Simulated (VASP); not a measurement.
A run of VASP 6.6.1 is set up as follows.

Contents of INCAR:

```
PREC = Accurate
ENCUT = 520
EDIFF = 1E-6
ISMEAR = 1
SIGMA = 0.1
LREAL = Auto
LASPH = T
NELM = 80
ALGO = Normal
ISIF = 2
LWAVE = F
LCHARG = T
GGA = PE
LELF = T
LVHAR = T
NBANDS = 250
LUSENCCL = F
```

KPOINTS

```
Automatic mesh
0
Gamma
  2 2 2
```

File POSCAR:

```
W32F
1.0
    0.0000000000      6.3684112200      6.3684112200
    6.3684112200      0.0000000000      6.3684112200
    6.3684112200      6.3684112200      0.0000000000
W F
32 1
Direct
   -0.0027696076      0.0008019269      0.0031682941
    0.1234954799      0.1245451923      0.1310545081
    0.2473819522      0.2518799343      0.2519752485
    0.3995193482      0.3685650029      0.3504028592
   -0.0038571630      0.0067886634      0.5019961635
    0.1210205298      0.1246911471      0.6287660080
    0.2569547480      0.2262191385      0.7778169984
    0.3736040934      0.3781425880      0.8763415721
   -0.0023033217      0.5017148531      0.0025212725
    0.1239451211      0.6277791056      0.1257270412
    0.2502664236      0.7550111533      0.2489670414
    0.3741104991      0.8789502290      0.3756174684
   -0.0283927174      0.5110470080      0.4928977404
    0.1145021851      0.6536291166      0.6353633364
    0.2477430313      0.7552912860      0.7535501924
    0.3751187569      0.8729504594      0.8794085851
    0.5017409193     -0.0005009884      0.0044812590
    0.6260784460      0.1237047943      0.1237153150
    0.7525716909      0.2504555602      0.2487014336
    0.8701449716      0.3777196410      0.3746918843
    0.4979380085      0.0014411758      0.5022866598
    0.6240969471      0.1275985441      0.6258531151
    0.7465101319      0.2512864582      0.7526683398
    0.8704987490      0.3752128934      0.8792635724
    0.5009342817      0.5019866635     -0.0027484877
    0.6247141340      0.6283677925      0.1250281228
    0.7453413161      0.7560622004      0.2478916555
    0.8734527825      0.8782359221      0.3762154197
    0.5007193929      0.5044275392      0.4995470440
    0.6185907071      0.6292560046      0.6262514876
    0.7472532529      0.7519696569      0.7521227563
    0.8695237805      0.8802380698      0.8802821938
    0.1853397118      0.4398853031      0.5641186437
```

Potentials or basis: VASP PAW PBE potentials, release 64 (W_sv, F).

Command:

```sh
$ cat potpaw_PBE.64/W_sv/POTCAR potpaw_PBE.64/F/POTCAR > POTCAR
$ mpirun -np 1 vasp_std > vasp.out
```

Q: Estimate the largest force.

A: 0.102 eV/Å.

Q: What does it give for the band gap on the k mesh?

A: Zero (an odd number of electrons rules out a gap without spin polarisation).

Stress tensor (GPa, compression positive):
```
6.48 0.00 0.00
0.00 6.50 0.02
0.00 0.02 7.16
```

Caveat: the k points lie up to 0.43 Å⁻¹ apart, too coarse for converged energies and pressures of a metal; spin-orbit coupling is left out, which moves the levels of the heavy elements.

Time and hardware: the PBE single point behind this (33 atoms in its input) took 8.3 min on one NVIDIA H100 GPU, with one MPI rank of AMD EPYC 7R13 (Zen 3). The host and GPU were shared with other jobs, which can slow a run.
